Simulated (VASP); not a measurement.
# CO2 (Pa-3) in VASP: notebook, part 3 of 3

VASP 6.6.1.

**5. Relaxation of cell and atoms, PBEsol, target pressure 3.45 GPa, at which the enthalpy is minimised**

This run uses another cell than the first one, of 14.87 Å³/atom.

INCAR reads:

```
SYSTEM = CO2
PREC     = Accurate       ! precision mode
ENCUT    = 600            ! plane-wave cutoff, eV
EDIFF    = 1E-7           ! SCF threshold, eV
ISMEAR   = 0              ! smearing method
SIGMA    = 0.1            ! smearing width, eV
LREAL    = .False.        ! projectors in reciprocal space
LASPH    = .True.         ! aspherical terms in the spheres
NELM     = 80             ! most SCF steps
ALGO     = Normal         ! electronic algorithm
ISIF     = 3              ! what is computed and relaxed
LWAVE    = .False.        ! write WAVECAR
LCHARG   = .False.        ! write CHGCAR
GGA      = PS             ! functional
IBRION   = 2              ! ionic algorithm
NSW      = 80             ! ionic steps
EDIFFG   = -0.05          ! ionic threshold
PSTRESS  = 34.5
```

KPOINTS reads:

```
Automatic mesh
0
Gamma
  4 4 4
  0 0 0
```

POSCAR reads:

```
CO2
1.0
    5.6300000000      0.0000000000      0.0000000000
    0.0000000000      5.6300000000      0.0000000000
    0.0000000000      0.0000000000      5.6300000000
C O
4 8
Direct
    0.0000000000      0.0000000000      0.0000000000
    0.5000000000      0.0000000000      0.5000000000
    0.5000000000      0.5000000000      0.0000000000
    0.0000000000      0.5000000000      0.5000000000
    0.1080000000      0.1080000000      0.1080000000
    0.3920000000      0.8920000000      0.6080000000
    0.6080000000      0.3920000000      0.8920000000
    0.8920000000      0.6080000000      0.3920000000
    0.8920000000      0.8920000000      0.8920000000
    0.6080000000      0.1080000000      0.3920000000
    0.3920000000      0.6080000000      0.1080000000
    0.1080000000      0.3920000000      0.6080000000
```

Potentials or basis: VASP PAW PBE potentials, release 64 (C, O).

On the command line:

```console
$ cat potpaw_PBE.64/C/POTCAR potpaw_PBE.64/O/POTCAR > POTCAR
$ mpirun -np 1 vasp_std > vasp.out
```

OUTCAR:

```text
SYSTEM = CO2
   PREC = Accurate
   ENCUT = 600
   EDIFF = 1E-7
   ISMEAR = 0
   LREAL = .False.
   LASPH = .True.
   NELM = 80
   ISIF = 3
   GGA = PS
   IBRION = 2
   NSW = 80
   EDIFFG = -0.05
   PSTRESS = 34.5

 ion  position               nearest neighbor table
   1  0.000  0.000  0.000-   5 1.05   9 1.05
   2  0.500  0.000  0.500-   6 1.05  10 1.05
   3  0.500  0.500  0.000-   7 1.05  11 1.05
   4  0.000  0.500  0.500-   8 1.05  12 1.05
   5  0.108  0.108  0.108-   1 1.05
   6  0.392  0.892  0.608-   2 1.05
   7  0.608  0.392  0.892-   3 1.05
   8  0.892  0.608  0.392-   4 1.05
   9  0.892  0.892  0.892-   1 1.05
  10  0.608  0.108  0.392-   2 1.05
  11  0.392  0.608  0.108-   3 1.05
  12  0.108  0.392  0.608-   4 1.05

  LATTYP: Found a simple cubic cell.
 ALAT       =     5.6300000000

  Lattice vectors:
[... 199 lines left out ...]
  external PRESSURE =     440.1306197 kB  Pullay stress =      34.5000000 kB
[... 127 lines left out ...]
  energy  without entropy=      -32.0050269759  energy(sigma->0) =      -32.12026414

  enthalpy is  TOTEN    =       -26.1861633330 eV   P V=        6.0493379786

[... ionic steps 4 to 18 ...]

--------------------------------------- Ionic step       19  -------------------------------------------

 number of electron      63.9999969 magnetization

------------------------ aborting loop because EDIFF is reached ----------------------------------------
[... 91 lines left out ...]
--------------------------------------- Ionic step       21  -------------------------------------------

 number of electron      63.9999964 magnetization

 Free energy of the ion-electron system (eV)
  ---------------------------------------------------
  ext. energy  EPLUGINS =         0.00000000
  ---------------------------------------------------
  free energy    TOTEN  =       -95.09121917 eV

  energy without entropy =      -95.09121917  energy(sigma->0) =      -95.09121917

 E-fermi :  -1.7360     XC(G=0):  -9.1942

 val. band max:       -2.1728300188   @ k =   0.0000   0.0000   0.0000
 cond. band min:       4.7239981341   @ k =   0.0000   0.0000   0.0000
 fundamental gap:      6.8968281528
 Fermi energy:        -1.7359921037

 k-point     1 :       0.0000    0.0000    0.0000
  band No.  band energies     occupation
      1     -23.0874      2.00000
      2     -22.6113      2.00000
      3     -22.6113      2.00000
      4     -22.6113      2.00000
      5     -21.7772      2.00000
      6     -21.7772      2.00000
[... 494 lines left out ...]
  energy  without entropy=      -95.0912191681  energy(sigma->0) =      -95.09121917

  enthalpy is  TOTEN    =       -92.0496041424 eV   P V=        3.0416150257

 reached required accuracy - stopping structural energy minimisation
```

CONTCAR:

```text
CO2
   1.00000000000000
     5.2079312694833382   -0.0000000000000000   -0.0000000000000000
    -0.0000000000000000    5.2079312694833382   -0.0000000000000000
    -0.0000000000000000   -0.0000000000000000    5.2079312694833382
  C               O
     4     8
Direct
     0.0000000000000000    0.0000000000000000    0.0000000000000000
     0.5000000000000000    0.0000000000000000    0.5000000000000000
     0.5000000000000000    0.5000000000000000    0.0000000000000000
     0.0000000000000000    0.5000000000000000    0.5000000000000000
     0.1297344880144989    0.1297344880144989    0.1297344880144989
     0.3702655119855010    0.8702655119855012    0.6297344880144988
     0.6297344880144990    0.3702655119855009    0.8702655119855012
     0.8702655119855010    0.6297344880144990    0.3702655119855009
     0.8702655119855011    0.8702655119855010    0.8702655119855012
     0.6297344880144990    0.1297344880144990    0.3702655119855010
     0.3702655119855009    0.6297344880144990    0.1297344880144989
     0.1297344880144989    0.3702655119855010    0.6297344880144988

  0.00000000E+00  0.00000000E+00  0.00000000E+00
  0.00000000E+00  0.00000000E+00  0.00000000E+00
  0.00000000E+00  0.00000000E+00  0.00000000E+00
  0.00000000E+00  0.00000000E+00  0.00000000E+00
  0.00000000E+00  0.00000000E+00  0.00000000E+00
  0.00000000E+00  0.00000000E+00  0.00000000E+00
  0.00000000E+00  0.00000000E+00  0.00000000E+00
  0.00000000E+00  0.00000000E+00  0.00000000E+00
  0.00000000E+00  0.00000000E+00  0.00000000E+00
  0.00000000E+00  0.00000000E+00  0.00000000E+00
  0.00000000E+00  0.00000000E+00  0.00000000E+00
  0.00000000E+00  0.00000000E+00  0.00000000E+00
```

Run time: 12 min. Hardware: 1 thread of Intel Xeon 6975P-C (Granite Rapids), shared host; peak memory 0.36 GiB.

Results:

```
Free energy                                                : -95.0912 eV
Relaxed volume                                             : 11.77 Å³/atom
Relaxed cell                                               : a = 5.208 Å, b = 5.208 Å, c = 5.208 Å, α = 90.00°, β = 90.00°, γ = 90.00°
Space group after relaxing (to 0.1 Å)                      : Pa-3 (No. 205)
Energy change on relaxing (the run minimises the enthalpy) : -641.2 meV/atom
Ionic steps                                                : 21
Pressure after relaxing                                    : 3.5 GPa
Largest force after relaxing                               : 0.034 eV/Å
Band gap on the k mesh                                     : 6.90 eV
```

Forces in eV/Å, atoms in the order of the input:
```
C    0.000  0.000  0.000
C    0.000  0.000  0.000
C    0.000  0.000  0.000
C    0.000  0.000  0.000
O    0.020  0.020  0.020
O   -0.020 -0.020  0.020
O    0.020 -0.020 -0.020
O   -0.020  0.020 -0.020
O   -0.020 -0.020 -0.020
O    0.020  0.020 -0.020
O   -0.020  0.020  0.020
O    0.020 -0.020  0.020
```

Step by step:
```csv
step,energy change (eV),largest force (eV/Å),pressure (GPa),volume (Å³)
1,0.0000,19.0709,47.46,178.45
2,60.8293,1.7550,-16.13,306.12
3,55.1614,3.2434,-18.41,280.93
4,45.7384,6.4538,-25.02,256.19
5,16.4821,11.2624,-34.58,214.99
6,-0.2871,9.7080,-28.16,196.15
7,-6.2874,5.6481,-15.95,187.16
8,-7.7810,2.1163,-5.92,182.77
9,-7.9708,0.1506,0.36,180.61
10,-7.9694,0.2511,0.64,180.52
11,-7.9651,0.3825,1.18,175.12
12,-7.8954,0.8729,3.63,159.56
13,-7.2350,2.2647,14.01,131.27
14,-7.6710,1.6881,8.19,145.36
15,-7.6794,1.4889,7.70,144.57
16,-7.6843,0.9095,6.26,142.22
17,-7.6073,0.1728,3.58,137.60
18,-7.6418,0.1439,4.37,138.96
19,-7.6474,0.1329,4.28,139.19
20,-7.6637,0.0996,4.02,139.88
21,-7.6944,0.0340,3.51,141.25
```

Final structure:
```
C O
1.0
     5.20793    0.00000    0.00000
     0.00000    5.20793    0.00000
     0.00000    0.00000    5.20793
C O
4 8
Direct
  0.00000 0.00000 0.00000
  0.50000 0.00000 0.50000
  0.50000 0.50000 0.00000
  0.00000 0.50000 0.50000
  0.12973 0.12973 0.12973
  0.37027 0.87027 0.62973
  0.62973 0.37027 0.87027
  0.87027 0.62973 0.37027
  0.87027 0.87027 0.87027
  0.62973 0.12973 0.37027
  0.37027 0.62973 0.12973
  0.12973 0.37027 0.62973
```

Caveat: the cell is relaxed towards a set pressure, so the run minimises the enthalpy, not the energy; the volume moved by over 15 % at a fixed basis, so the end points are rough; this functional lacks dispersion, which holds the molecules together, so the pressure and a relaxed volume are unreliable; the PAW data sets were made with another functional, which shifts forces and pressure a little; the relaxation stopped at a loose force limit of 0.05 eV/Å, so its end isn't a converged minimum.

**6. Overview**

| task | cell | k mesh | cutoff (eV) | smearing | gap on the mesh (eV) | pressure (GPa) | largest force (eV/Å) |
| --- | --- | --- | --- | --- | --- | --- | --- |
| single point | a = 5.237 Å, 12 atoms, atomic positions A | 6 × 6 × 6 | 520 | gaussian 0.01 eV | 6.94 | 5.5 | 0.71 |
| single point | a = 5.237 Å, 12 atoms, atomic positions A | 6 × 6 × 6 | 520 | gaussian 0.02 eV | 6.94 | 5.5 | 0.71 |
| relaxation of cell and atoms | relaxed to 3.45 GPa from a = 5.235 Å, 12 atoms, atomic positions A | 4 × 4 × 4 | 600 | gaussian 0.1 eV | 6.86 | 3.0 | 0.01 |
| relaxation of cell and atoms | relaxed to 3.45 GPa from a = 5.630 Å, 12 atoms, atomic positions B | 4 × 4 × 4 | 600 | gaussian 0.1 eV | 6.90 | 3.5 | 0.03 |

Alike in all rows: level PBEsol; potentials or basis VASP PAW PBE potentials, release 64 (C, O); no spin polarisation.

Caveats: this functional lacks dispersion, which holds the molecules together, so the pressure and a relaxed volume are unreliable; the PAW data sets were made with another functional, which shifts forces and pressure a little; the cell stands under pressure (at least some runs); the cell is relaxed towards a set pressure, so the run minimises the enthalpy, not the energy (at least some runs); the volume moved by over 15 % at a fixed basis, so the end points are rough (at least some runs); the relaxation stopped at a loose force limit of 0.05 eV/Å, so its end isn't a converged minimum (at least some runs).

Total energies depend on the potentials used, so only differences within one code and one set of settings carry meaning.
